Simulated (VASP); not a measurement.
**B4Sb3P: relaxation of cell and atoms with PBE**

Crystal: B4Sb3P.

```
P B Sb
1.0
     3.50432    0.00000    0.00000
     0.00000    3.50432    0.00000
     0.00000    0.00000    9.91172
P B Sb
1 4 3
Direct
  0.00000 0.00000 0.00000
  0.00000 0.50000 0.87500
  0.50000 0.00000 0.62500
  0.00000 0.50000 0.37500
  0.50000 0.00000 0.12500
  0.50000 0.50000 0.75000
  0.00000 0.00000 0.50000
  0.50000 0.50000 0.25000
```

```
Program                : VASP 6.6.1
Task                   : relaxation of cell and atoms
Functional             : PBE
Potentials or basis    : VASP PAW PBE potentials, release 64 (P, B, Sb)
Cutoff                 : 500 eV
k mesh                 : 6 × 6 × 2
Occupations            : fermi-dirac, width 0.02 eV
Spin                   : no spin polarisation
Dipole correction      : no
Further INCAR settings : ALGO = Normal; EDIFF = 1e-07; IBRION = 2; EDIFFG = -0.005; NSW = 80; ISIF = 3
```

```yaml
Relaxed_volume: 16.59 Å³/atom
Relaxed_cell: a = 3.601 Å, b = 3.601 Å, c = 10.238 Å, α = 90.00°, β = 90.00°, γ = 90.00°
Space_group_after_relaxing_to_0.1_Å: P-4m2 (No. 115)
Energy_gained_by_relaxing: 150.0 meV/atom
Ionic_steps: 17
Pressure_after_relaxing: 0.0 GPa
Band_gap_on_the_k_mesh: 0.17 eV (least direct gap 0.23 eV)
```

The path:
| step | energy change (eV) | largest force (eV/Å) | pressure (GPa) | volume (Å³) |
| --- | --- | --- | --- | --- |
| 1 | 0.0000 | 3.0971 | 14.85 | 121.72 |
| 2 | -0.5885 | 0.8517 | -9.09 | 148.28 |
| 3 | -0.9216 | 0.9864 | -2.24 | 137.25 |
| 4 | -0.9217 | 1.0193 | -1.99 | 136.93 |
| 5 | -1.0839 | 0.5637 | -0.94 | 134.79 |
| 6 | -1.1660 | 0.6033 | 0.81 | 131.90 |
| 7 | -1.1964 | 0.1584 | -0.32 | 133.08 |
| 8 | -1.1970 | 0.1630 | -0.49 | 133.27 |
| 9 | -1.1988 | 0.0572 | 0.43 | 132.23 |
| 10 | -1.1996 | 0.0339 | 0.10 | 132.60 |
| 11 | -1.1997 | 0.0151 | -0.03 | 132.77 |
| 12 | -1.1997 | 0.0147 | -0.02 | 132.76 |
| 13 | -1.1997 | 0.0084 | 0.01 | 132.73 |
| 14 | -1.1997 | 0.0090 | 0.01 | 132.72 |
| 15 | -1.1997 | 0.0102 | 0.03 | 132.71 |
| 16 | -1.1997 | 0.0093 | 0.02 | 132.72 |
| 17 | -1.1997 | 0.0015 | 0.00 | 132.75 |

Final structure:
```yaml
crystal:
  lattice:
    - [3.60085, 0.00000, 0.00000]
    - [0.00000, 3.60085, 0.00000]
    - [0.00000, 0.00000, 10.23823]
  atoms:
    - { symbol: P, position: [0.00000, 0.00000, 0.00000] }
    - { symbol: B, position: [0.00000, 0.50000, 0.89719] }
    - { symbol: B, position: [0.50000, 0.00000, 0.63164] }
    - { symbol: B, position: [0.00000, 0.50000, 0.36836] }
    - { symbol: B, position: [0.50000, 0.00000, 0.10281] }
    - { symbol: Sb, position: [0.50000, 0.50000, 0.76302] }
    - { symbol: Sb, position: [0.00000, 0.00000, 0.50000] }
    - { symbol: Sb, position: [0.50000, 0.50000, 0.23698] }
```

Levels at points of the mesh, in eV from the valence-band top:
```
           k point  band 12  band 13  band 14  band 15  band 16  band 17  band 18  band 19  band 20  band 21
(0.00, 0.00, 0.00)    -2.13    -2.13    -0.29     0.00     0.00     0.23     0.70     1.42     1.85     3.02
(0.50, 0.00, 0.00)    -1.88    -1.74    -1.48    -1.37    -1.28     1.08     2.10     2.54     3.43     4.03
(0.50, 0.50, 0.00)    -4.75    -3.99    -3.84    -3.84    -3.53     0.73     0.73     1.16     1.46     4.25
(0.00, 0.00, 0.50)    -1.56    -1.29    -1.29    -0.78    -0.78     0.17     0.66     1.71     2.15     2.61
(0.50, 0.00, 0.50)    -3.08    -3.06    -1.44    -1.37    -1.33     1.32     2.92     3.08     3.20     3.98
(0.50, 0.50, 0.50)    -4.45    -4.45    -4.42    -4.21    -3.99     1.87     1.87     2.25     2.25     2.42
```

Wall time 7.3 min on 1 thread of Intel(R) Xeon(R) Platinum 8259CL CPU @ 2.50GHz (Skylake/Cascade Lake) (shared host), peak memory 0.26 GiB.

Caveat: semilocal functionals underestimate gaps, and a narrow one can read as zero; spin-orbit coupling is left out, which moves the levels of the heavy elements. A k mesh can miss the band edges.
